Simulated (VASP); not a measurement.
# Pt8Se15 (a cell with a defect) in VASP: single point with PBE

Aim: the single point of Pt8Se15 (a cell with a defect) with PBE.

All numbers are computed with VASP 6.6.1; they aren't measurements. Logs are shortened: lines on timing, memory, paths and dates and some standing lists are left out, and cuts for length are marked.

## (1) The cell of the first run

The cell holds a defect, 23 atoms: a = 7.530 Å, b = 7.530 Å, c = 10.163 Å, α = 90.00°, β = 90.00°, γ = 120.00°.

## (2) Single point, PBE

Input file INCAR:

```
  PREC = Accurate
  ENCUT = 520
  EDIFF = 1E-7
  ISMEAR = 1
  SIGMA = 0.15
  LREAL = Auto
  LASPH = T
  NELM = 100
  ALGO = Normal
  ISIF = 2
  LWAVE = F
  LCHARG = F
  GGA = PE
  NBANDS = 102
```

Input file KPOINTS:

```
Automatic mesh
0
Gamma
  2 2 2
```

Input file POSCAR:

```
Pt8Se15
1.0
    7.5301619300     -0.0000000400      0.0000000000
   -3.7650800000      6.5213120800      0.0000000000
    0.0000000000      0.0000000000     10.1632320000
Se Pt
15 8
Direct
    0.1639791728      0.3275294880      0.1119495255
    0.3365327626      0.1813141280      0.3842815947
    0.3316179165      0.1505640278      0.8704473144
    0.1637679334      0.8184306994      0.1163171322
    0.3363222694      0.6722165662      0.3886446752
    0.1686764980      0.8491692989      0.6301433442
    0.2501609726      0.4998466520      0.7503018725
    0.6817299945      0.3630462702      0.1359089313
    0.8452076195      0.1813112176      0.3842783477
    0.6713255350      0.3422190197      0.6369033001
    0.8193803045      0.1505724647      0.8704499710
    0.6550896236      0.8184274822      0.1163135900
    0.8185591729      0.6367046971      0.3646825144
    0.6809253395      0.8491766625      0.6301461976
    0.8289796941      0.6575268873      0.8636870633
   -0.0061929038     -0.0128147525     -0.0063009484
    0.0013301107      0.0022331396      0.4968605459
   -0.0057828911      0.4872902816     -0.0140554698
    0.0067956507      0.5124545428      0.5146474074
    0.4989726671     -0.0024830862      0.0037410343
    0.5064931404      0.0125575987      0.5068943620
    0.4934968720      0.4872872178     -0.0140644236
    0.5060849673      0.5124573060      0.5146559677
```

Potentials or basis: VASP PAW PBE potentials, release 64 (Se, Pt).

The run is started by

```sh
> cat potpaw_PBE.64/Se/POTCAR potpaw_PBE.64/Pt/POTCAR > POTCAR
> mpirun -np 1 vasp_std > vasp.out
```

OUTCAR:

```text
PREC = Accurate
   ENCUT = 520
   EDIFF = 1E-7
   ISMEAR = 1
   LREAL = Auto
   LASPH = T
   NELM = 100
   ISIF = 2
   GGA = PE

 ion  position               nearest neighbor table
   1  0.164  0.328  0.112-  18 2.50  22 2.50  16 2.52
   2  0.337  0.181  0.384-  17 2.47  23 2.53  21 2.54
   3  0.332  0.151  0.870-  22 2.49  20 2.49  16 2.53
   4  0.164  0.818  0.116-  20 2.47  18 2.53  16 2.54
   5  0.336  0.672  0.389-  19 2.50  23 2.50  21 2.52
   6  0.169  0.849  0.630-  19 2.49  17 2.49  21 2.53
   7  0.250  0.500  0.750-  22 3.05  23 3.05  18 3.05  19 3.05
   8  0.682  0.363  0.136-  22 2.56  18 2.56  20 2.74
   9  0.845  0.181  0.384-  17 2.47  19 2.53  21 2.54
  10  0.671  0.342  0.637-  19 2.52  23 2.52  21 2.52
  11  0.819  0.151  0.870-  18 2.49  20 2.49  16 2.53
  12  0.655  0.818  0.116-  20 2.47  22 2.53  16 2.54
  13  0.819  0.637  0.365-  23 2.56  19 2.56  17 2.74
  14  0.681  0.849  0.630-  23 2.49  17 2.49  21 2.53
  15  0.829  0.658  0.864-  18 2.52  22 2.52  16 2.52
  16  0.994  0.987  0.994-  15 2.52   1 2.52   3 2.53  11 2.53  12 2.54   4 2.54
  17  0.001  0.002  0.497-   2 2.47   9 2.47  14 2.49   6 2.49  13 2.74
  18  0.994  0.487  0.986-  11 2.49   1 2.50  15 2.52   4 2.53   8 2.56   7 3.05
  19  0.007  0.512  0.515-   6 2.49   5 2.50  10 2.52   9 2.53  13 2.56   7 3.05
  20  0.499  0.998  0.004-  12 2.47   4 2.47   3 2.49  11 2.49   8 2.74
  21  0.506  0.013  0.507-  10 2.52   5 2.52  14 2.53   6 2.53   2 2.54   9 2.54
  22  0.493  0.487  0.986-   3 2.49   1 2.50  15 2.52  12 2.53   8 2.56   7 3.05
  23  0.506  0.512  0.515-  14 2.49   5 2.50  10 2.52   2 2.53  13 2.56   7 3.05

  LATTYP: Found a hexagonal cell.
 ALAT       =     7.5301619300
 C/A-ratio  =     1.3496697806

  Lattice vectors:

 A1 = (   7.5301619300,  -0.0000000400,   0.0000000000)
 A2 = (  -3.7650800000,   6.5213120800,   0.0000000000)
 A3 = (   0.0000000000,   0.0000000000,  10.1632320000)

Analysis of symmetry for initial positions (statically):
=====================================================================
 Subroutine PRICEL returns:
 Original cell was already a primitive cell.

 Routine SETGRP: Setting up the symmetry group for a
 hexagonal supercell.

 Subroutine GETGRP returns: Found  1 space group operations
 (whereof  1 operations were pure point group operations)
 out of a pool of 24 trial point group operations.

The static configuration has the point symmetry C_1 .

Analysis of symmetry for dynamics (positions and initial velocities):
=====================================================================
 Subroutine PRICEL returns:
 Original cell was already a primitive cell.

 Routine SETGRP: Setting up the symmetry group for a
 hexagonal supercell.

 Subroutine GETGRP returns: Found  1 space group operations
 (whereof  1 operations were pure point group operations)
 out of a pool of 24 trial point group operations.

The dynamic configuration has the point symmetry C_1 .

 Subroutine INISYM returns: Found  1 space group operations
 (whereof  1 operations are pure point group operations),
 and found     1 'primitive' translations

----------------------------------------------------------------------------------------

                                     Primitive cell

  volume of cell :     499.0811

  direct lattice vectors                    reciprocal lattice vectors
     7.530161930 -0.000000040  0.000000000     0.132799269  0.076671668  0.000000000
    -3.765080000  6.521312080  0.000000000     0.000000001  0.153343375  0.000000000
     0.000000000  0.000000000 10.163232000     0.000000000  0.000000000  0.098393897

  length of vectors
     7.530161930  7.530161927 10.163232000     0.153343375  0.153343375  0.098393897

  position of ions in fractional coordinates (direct lattice)
     0.163979173  0.327529488  0.111949526
     0.336532763  0.181314128  0.384281595
     0.331617917  0.150564028  0.870447314
     0.163767933  0.818430699  0.116317132
     0.336322269  0.672216566  0.388644675
     0.168676498  0.849169299  0.630143344
[... 15 lines left out ...]
     0.493496872  0.487287218  0.985935576
     0.506084967  0.512457306  0.514655968

  ion indices of the primitive-cell ions
   primitive index   ion index
                 1           1
                 2           2
                 3           3
                 4           4
                 5           5
                 6           6
[... 15 lines left out ...]
                22          22
                23          23

----------------------------------------------------------------------------------------

 KPOINTS: Automatic mesh

Automatic generation of k-mesh.
 Grid dimensions read from file:
 generate k-points for:    2    2    2

 Generating k-lattice:

  Cartesian coordinates                     Fractional coordinates (reciprocal lattice)
     0.066399635  0.038335834  0.000000000     0.500000000  0.000000000  0.000000000
     0.000000000  0.076671687  0.000000000     0.000000000  0.500000000  0.000000000
     0.000000000  0.000000000  0.049196948     0.000000000  0.000000000  0.500000000

  Length of vectors
     0.076671687  0.076671687  0.049196948

  Shift w.r.t. Gamma in fractional coordinates (k-lattice)
     0.000000000  0.000000000  0.000000000

 Subroutine IBZKPT returns following result:
 ===========================================

 Found      8 irreducible k-points:

 Following reciprocal coordinates:
            Coordinates               Weight
  0.000000  0.000000  0.000000      1.000000
  0.500000  0.000000  0.000000      1.000000
 -0.000000  0.500000  0.000000      1.000000
  0.500000  0.500000  0.000000      1.000000
  0.000000  0.000000  0.500000      1.000000
  0.500000  0.000000  0.500000      1.000000
 -0.000000  0.500000  0.500000      1.000000
  0.500000  0.500000  0.500000      1.000000
   k-points           NKPTS =      8   k-points in BZ     NKDIM =      8   number of bands    NBANDS=    102
   number of dos      NEDOS =    301   number of ions     NIONS =     23
   total plane-waves  NPLWV = 250880
   dimension x,y,z NGX =    56 NGY =   56 NGZ =   80
   dimension x,y,z NGXF=   112 NGYF=  112 NGZF=  160
   ions per type =              15   8
   NGX,Y,Z   is equivalent  to a cutoff of  12.36, 12.36, 13.09 a.u.
   NGXF,Y,Z  is equivalent  to a cutoff of  24.73, 24.73, 26.17 a.u.
 SYSTEM =  unknown system
   PREC   = accura    normal or accurate (medium, high low for compatibility)
   ISTART =      0    job   : 0-new  1-cont  2-samecut
   ICHARG =      2    charge: 1-file 2-atom 10-const
   ISPIN  =      1    spin polarized calculation?
   LNONCOLLINEAR =      F non collinear calculations
   LSORBIT =      F    spin-orbit coupling
   LASPH  =      T    aspherical Exc in radial PAW
   ENCUT  =  520.0 eV  38.22 Ry    6.18 a.u.  14.00 14.00 18.90*2*pi/ulx,y,z
   NELM   =    100;   NELMIN=  2; NELMDL= -5     # of ELM steps
   EDIFF  = 0.1E-06   stopping-criterion for ELM
   LREAL  =      T    real-space projection
   EDIFFG = 0.1E-05   stopping-criterion for IOM
   NSW    =      0    number of steps for IOM
   IBRION =     -1    ionic relax: 0-MD 1-quasi-New 2-CG
   NFREE  =      0    steps in history (QN), initial steepest desc. (CG)
   ISIF   =      2    stress and relaxation
   ISYM   =      2    0-nonsym 1-usesym 2-fastsym
   POTIM  = 0.5000    time-step for ionic-motion
   TEBEG  =    0.0;   TEEND  =   0.0 temperature during run
   PSTRESS=    0.0 pullay stress
   NELECT =     170.0000    total number of electrons
   NUPDOWN=      -1.0000    fix difference up-down
   EMIN   =  10.00;   EMAX   =-10.00  energy-range for DOS
   EFERMI =   0.00;   METHOD = LEGACY
   ISMEAR =     1;   SIGMA  =   0.15  broadening in eV -4-tet -1-fermi 0-gaus
   EFERMI_NEDOS =   21; number of points for ismear=-14 and -15
   IALGO  =     38    algorithm
   IMIX   =      4    mixing-type and parameters
     AMIX     =   0.40;   BMIX     =  1.00
     AMIX_MAG =   1.60;   BMIX_MAG =  1.00
  volume/ion in A,a.u.               =      21.70       146.43
  Fermi-wavevector in a.u.,A,eV,Ry     =   1.143319  2.160560 17.785241  1.307178
  Thomas-Fermi vector in A             =   2.280014
   LORBIT       =      0    0 simple, 1 ext, 2 COOP (PROOUT), +10 PAW based schemes
   GGA     = PE    functional components
   LHFCALC =     F    Hartree Fock is set to
   AEXX    =    0.0000 exact exchange contribution
   IVDW    =     0    specifies the selected vdW correction
   LEPSILON=     F    determine dielectric tensor
   LRPA    =     F    only Hartree local field effects (RPA)
 non-spin polarized calculation
 Methfessel and Paxton  Order N= 1 SIGMA  =   0.15
  energy-cutoff  :      520.00
  volume of cell :      499.08
 maximum number of plane-waves:     13456
   NGX = 29   NGY = 29   NGZ = 37

 number of electron     170.0000004 magnetization

 Free energy of the ion-electron system (eV)
  ---------------------------------------------------
  ext. energy  EPLUGINS =         0.00000000
  ---------------------------------------------------
  free energy    TOTEN  =      -107.41715138 eV

  energy without entropy =     -107.42261778  energy(sigma->0) =     -107.41897351

 E-fermi :   5.3416     XC(G=0): -10.3233

 val. band max:        5.2557455934   @ k =  -0.0000   0.5000   0.5000
 cond. band min:       5.3521507299   @ k =   0.5000   0.5000   0.5000
 fundamental gap:      0.0964051365
 Fermi energy:         5.3416302761

 k-point     1 :       0.0000    0.0000    0.0000
  band No.  band energies     occupation
      1      -9.6636      2.00000
      2      -9.0229      2.00000
      3      -8.5371      2.00000
      4      -8.1869      2.00000
      5      -8.1601      2.00000
      6      -8.1274      2.00000
[... 89 lines left out ...]
     96       7.3434     -0.00000
     97       7.8131     -0.00000

 k-point     2 :       0.5000    0.0000    0.0000
  band No.  band energies     occupation
      1      -9.2505      2.00000
      2      -8.9319      2.00000
      3      -8.5767      2.00000
      4      -8.5280      2.00000
      5      -8.3701      2.00000
      6      -8.2168      2.00000
[... 589 lines left out ...]
     96       7.3082     -0.00000
     97       7.3159     -0.00000

 k-point     8 :       0.5000    0.5000    0.5000
  band No.  band energies     occupation
      1      -9.0659      2.00000
      2      -9.0403      2.00000
      3      -8.7812      2.00000
      4      -8.7094      2.00000
      5      -8.2784      2.00000
      6      -8.1765      2.00000
[... 89 lines left out ...]
     96       7.0619     -0.00000
     97       7.2535     -0.00000
 [bands above 97 left out]

------------------------ aborting loop because EDIFF is reached ----------------------------------------

  FORCE on cell =-STRESS in cart. coord.  units (eV):
  Direction    XX          YY          ZZ          XY          YZ          ZX
  --------------------------------------------------------------------------------------
  -------------------------------------------------------------------------------------
  Total       -0.5851579      4.5515632     -5.0916114      0.0000765     -1.0228980      0.0011885
  in kB       -1.8785057     14.6116755    -16.3453677      0.0002457     -3.2837629      0.0038155
  external PRESSURE =      -1.2040660 kB  Pullay stress =       0.0000000 kB

 VOLUME and BASIS-vectors are now :
 -----------------------------------------------------------------------------
  energy-cutoff  :      520.00
  volume of cell :      499.08
      direct lattice vectors                 reciprocal lattice vectors
     7.530161930 -0.000000040  0.000000000     0.132799269  0.076671668  0.000000000
    -3.765080000  6.521312080  0.000000000     0.000000001  0.153343375  0.000000000
     0.000000000  0.000000000 10.163232000     0.000000000  0.000000000  0.098393897

 POSITION                                       TOTAL-FORCE (eV/Angst)
 -----------------------------------------------------------------------------------
      0.00161      2.13592      1.13777         0.000066      0.001944      0.016077
      1.85148      1.18241      3.90554         0.010357      0.001398     -0.003343
      1.93025      0.98188      8.84656        -0.011367      0.012158     -0.025074
     -1.84826      5.33724      1.18216        -0.013877      0.001010      0.002246
      0.00161      4.38373      3.94989        -0.000529     -0.002881     -0.015402
     -1.92703      5.53770      6.40429         0.013053     -0.012902      0.025655
[... 15 lines left out ...]
      1.88144      3.17775     10.02029         0.008915     -0.000171     -0.009191
      1.88146      3.34189      5.23057         0.009407     -0.000547      0.011038
 -----------------------------------------------------------------------------------
    total drift:                               -0.005700     -0.005317      0.005017

  FREE ENERGIE OF THE ION-ELECTRON SYSTEM (eV)
  ---------------------------------------------------
  free  energy   TOTEN  =      -107.4171513758 eV

  energy  without entropy=     -107.4226177777  energy(sigma->0) =     -107.41897351
```

Wall time 11 min (1 thread of AMD EPYC 7R13 (Zen 3), shared host); peak memory 0.64 GiB.

Results:

| Quantity | Value |
| --- | --- |
| Free energy | -107.4172 eV |
| Pressure | -0.1 GPa |
| Largest force | 0.036 eV/Å |
| Band gap on the k mesh | zero (bands 85 and 86 overlap by 0.55 eV) |

Forces in eV/Å, atoms in the order of the input:
```
Se   0.000  0.002  0.016
Se   0.010  0.001 -0.003
Se  -0.011  0.012 -0.025
Se  -0.014  0.001  0.002
Se  -0.001 -0.003 -0.015
Se   0.013 -0.013  0.026
Se   0.001  0.000  0.004
Se   0.001 -0.034  0.006
Se  -0.010  0.000 -0.003
Se  -0.002  0.028  0.011
Se   0.014  0.014 -0.025
Se   0.011 -0.001  0.005
Se   0.000  0.036 -0.006
Se  -0.012 -0.013  0.026
Se   0.000 -0.028 -0.017
Pt  -0.002  0.000  0.015
Pt  -0.001 -0.033  0.005
Pt  -0.009  0.001 -0.011
Pt  -0.008 -0.001  0.010
Pt   0.000  0.033 -0.006
Pt   0.000 -0.002 -0.017
Pt   0.009  0.000 -0.009
Pt   0.009 -0.001  0.011
```

Caveat: the k points lie up to 0.48 Å⁻¹ apart, too coarse for converged energies and pressures of a metal; spin-orbit coupling is left out, which moves the levels of the heavy elements.

The gap in the log of VASP goes by the Fermi energy; the results here count the filled bands.